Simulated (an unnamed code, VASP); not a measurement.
## In3GaCu: VASP beside the unnamed code

```
In Ga Cu
1.0
     5.04844    0.00000    0.00000
     0.00000    5.04844    0.00000
     0.00000    0.00000    5.14655
In Ga Cu
3 1 1
Direct
  0.50000 0.50000 0.94358
  0.00000 0.50000 0.51143
  0.50000 0.00000 0.51143
  0.00000 0.00000 0.05849
  0.50000 0.50000 0.43508
```

Alike in both runs: functional PBE; k mesh 4 × 4 × 4; occupations gaussian, width 0.1 eV; no spin polarisation.

The unnamed code relaxed the structure, and its values are those at the end. VASP's run is a single point on that final structure, the one shown.

```csv
,VASP,unnamed code
version,VASP 6.6.1,unnamed code
potentials or method,"VASP PAW PBE potentials, release 64 (In_d, Ga_d, Cu)","scalar-relativistic, plane waves, PAW"
plane-wave cutoff (eV),600,420
valence electrons in the cell,63,71
```

The unnamed code gave:

| Property | Result |
| --- | --- |
| gap on the k mesh at the Fermi level (eV) | none |
| pressure (GPa) | -0.2 |
| rms of the force components (eV/Å) | 0.011 |

Estimate VASP's values.

gap on the k mesh at the Fermi level (eV): none; pressure (GPa): -0.1; rms of the force components (eV/Å): 0.011.

A gap of «none» marks a metal or a gap that the smearing closes. With one functional, cell and mesh, what is left measures potentials, basis and numerics. VASP's potentials hold 63 valence electrons a cell and the unnamed code's 71, so a difference there can come from the potentials and not from the codes.

Cost of the runs:

- unnamed code: 73 s of wall time on 1 thread of an Intel Xeon 6975P-C (Granite Rapids), started by `dft run input.yaml --threads 1 --pin off --max-ram 2560MiB --backend cpu --events-out ev --progress --plain --runs-dir out`.

Each time is that of a single run on a host shared with other jobs, which can slow it. The unnamed code's time covers its whole relaxation, of 17 steps. The unnamed code was a development build.
